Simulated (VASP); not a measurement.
Write the native input for VASP 6.6.1 that does the following.

```yaml
Task: single point
Functional: PBE
Dispersion: D3(BJ)
Potentials_or_basis: VASP PAW PBE potentials, release 64 (Pd, C, O)
Cutoff: 520 eV
k_mesh: 6 × 6 × 1
Occupations: methfessel-paxton, width 0.1 eV
Spin: no spin polarisation
Dipole_correction: no
Further_INCAR_settings: ALGO = Normal; EDIFF = 1e-06; NBANDS = 100; NELMDL = -8
```

The structure of Pd16CO lies in POSCAR:

```
Pd16CO
1.0
    5.5012907576      0.0000000000      0.0000000000
    2.7506453788      4.7642575497      0.0000000000
    0.0000000000      0.0000000000     23.2376776414
Pd C O
16 1 1
Direct
    0.0000000000      0.0000000000      0.1075839000
    0.5000000000      0.0000000000      0.1075839000
    0.0000000000      0.5000000000      0.1075839000
    0.5000000000      0.5000000000      0.1075839000
    0.1666666700      0.1666666700      0.2042326500
    0.6666666700      0.1666666700      0.2042326500
    0.1666666700      0.6666666700      0.2042326500
    0.6666666700      0.6666666700      0.2042326500
    0.8332948905      0.3332134485      0.3008943154
    0.3330095485      0.3331793082      0.3008959804
    0.8331500889      0.8332573042      0.3025432508
    0.3330360553      0.8334731757      0.3008925030
   -0.0015237359     -0.0009553183      0.4012494998
    0.5012261669     -0.0009173549      0.4012745612
   -0.0014438159      0.5017055992      0.4013000350
    0.4994319226      0.4999832247      0.3979503077
    0.1658680260      0.1662632333      0.4578380396
    0.1659394112      0.1661587769      0.5086492493
```

The input as run:

INCAR

```
ALGO     = Normal         # electronic algorithm
EDIFF    = 1E-6           # SCF threshold, eV
ENCUT    = 520            # plane-wave cutoff, eV
GGA      = PE             # functional
GGA_COMPAT= F            
ISIF     = 2              # what is computed and relaxed
ISMEAR   = 1              # smearing method
IVDW     = 12             # dispersion correction
KPAR     = 4            
LASPH    = T              # aspherical terms in the spheres
LCHARG   = F              # write CHGCAR
LREAL    = F              # projectors in reciprocal space
LWAVE    = F              # write WAVECAR
NBANDS   = 100            # bands
NELM     = 120            # most SCF steps
NELMDL   = -8           
PREC     = Accurate       # precision mode
SIGMA    = 0.1            # smearing width, eV
```

KPOINTS

```
k-points
0
Gamma
  6 6 1
```

Potentials or basis: VASP PAW PBE potentials, release 64 (Pd, C, O).

Run with:

```console
$ cat potpaw_PBE.64/Pd/POTCAR potpaw_PBE.64/C/POTCAR potpaw_PBE.64/O/POTCAR > POTCAR
$ mpirun -np 4 vasp_std > vasp.out
```

Results of the run:

```json
{
 "Largest force": "0.698 eV/Å",
 "Band gap on the k mesh": "zero (bands 85 and 86 overlap by 0.41 eV)",
 "Dispersion energy per atom": "-0.461 eV"
}
```

Caveat: there is no dipole correction, which matters where the two faces differ.

Wall time 22 min on 4 MPI ranks on Intel(R) Xeon(R) Platinum 8375C CPU @ 2.90GHz (Ice Lake), with other jobs on the host, peak memory 1.2 GiB a rank.
